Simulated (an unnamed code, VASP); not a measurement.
## TiO2 in VASP and in the unnamed code

```
CELL_PARAMETERS angstrom
3.77771 0.00000 0.00000
0.00000 3.77771 0.00000
0.00000 0.00000 9.48819
ATOMIC_POSITIONS crystal
Ti 0.00000 0.50000 0.75000
Ti 0.50000 0.50000 0.00000
Ti 0.50000 0.00000 0.25000
Ti 0.00000 0.00000 0.50000
O 0.00000 0.50000 0.95848
O 0.50000 0.50000 0.79152
O 0.50000 0.00000 0.04152
O 0.00000 0.00000 0.70848
O 0.50000 0.00000 0.45848
O 0.00000 0.00000 0.29152
O 0.00000 0.50000 0.54152
O 0.50000 0.50000 0.20848
```

Change from the starting cell: strain along c alone, the other axes held, atoms relaxed: -1.0 %.

Alike in both runs: functional r2SCAN; k mesh 6 × 6 × 4; occupations gaussian, width 0.02 eV; no spin polarisation.

The unnamed code relaxed the structure, and its values are those at the end. VASP's run is a single point on that final structure, the one shown.

```csv
,VASP,unnamed code
version,VASP 6.6.1,unnamed code
potentials or method,"VASP PAW PBE potentials, release 64 (Ti_sv, O)","scalar-relativistic, plane waves, PAW"
plane-wave cutoff (eV),520,500
valence electrons in the cell,96,96
```

|  | VASP | unnamed code | unnamed code less VASP |
| --- | --- | --- | --- |
| gap on the k mesh at the Fermi level (eV) | 2.57 | 2.55 | -0.022 |
| least direct gap on the mesh (eV) | 2.68 | 2.65 | -0.028 |
| pressure (GPa) | 3.0 | 1.8 | -1.24 |
| rms of the force components (eV/Å) | 0.017 | 0.001 | -0.0166 |

VASP's potentials were made for PBE, not for r2SCAN. The unnamed code's warnings: stress scf threshold loose.

Time and hardware:

- unnamed code: 141 s of wall time on 1 thread of an Arm Neoverse V2, started by `dft run input.yaml --threads 1 --pin off --max-ram 2560MiB --backend cpu --events-out ev --progress --plain --runs-dir out`.

Each time is that of a single run on a host shared with other jobs, which can slow it. The unnamed code's time covers its whole relaxation, of 4 steps. The unnamed code was a development build. These times show the scale of the cost.
